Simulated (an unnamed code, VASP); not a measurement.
**Y3W in VASP and in the unnamed code**

```
CELL_PARAMETERS angstrom
4.54648 0.00000 0.00000
0.00000 4.54648 0.00000
0.00000 0.00000 4.54648
ATOMIC_POSITIONS crystal
Y 0.00000 0.50000 0.50000
Y 0.50000 0.00000 0.50000
Y 0.50000 0.50000 0.00000
W 0.00000 0.00000 0.00000
```

Alike in both runs: task relaxation of cell and atoms; functional PBE; k mesh 4 × 4 × 4; occupations gaussian, width 0.1 eV; no spin polarisation.

|  | VASP | unnamed code |
| --- | --- | --- |
| version | VASP 6.6.1 | unnamed code |
| potentials or method | VASP PAW PBE potentials, release 64 (Y_sv, W_sv) | scalar-relativistic, plane waves, PAW |
| plane-wave cutoff (eV) | 500 | 420 |
| valence electrons in the cell | 47 | 47 |

```tsv
	VASP	unnamed code	unnamed code less VASP
gap on the k mesh at the Fermi level, each at its own relaxed structure (eV)	none	none	-
relaxed volume (Å³/atom)	25.72	25.76	+0.036
relaxed length of the cell vector where the two differ most in proportion (Å)	4.686	4.688	+0.0022
```

A gap of «none» marks a metal or a gap that the smearing closes.

Neither program's run includes spin-orbit coupling.

How long it took:

|  | VASP | unnamed code |
| --- | --- | --- |
| wall time | not given | 12 s |
| run on | 1 core | 1 thread |
| processor | Intel Xeon 8259CL | Intel Xeon Platinum 8259CL (Skylake/Cascade Lake) |
| launch command | `mpirun -np 1 vasp_std > vasp.out` | `dft run input.yaml --threads 1 --pin off --max-ram 2560MiB --backend cpu --events-out ev --progress --plain --runs-dir out` |

Each time is that of a single run on a shared host, so it is rough. The unnamed code's time covers its whole relaxation, of 5 steps. The unnamed code was a development build. These times show the scale of the cost.
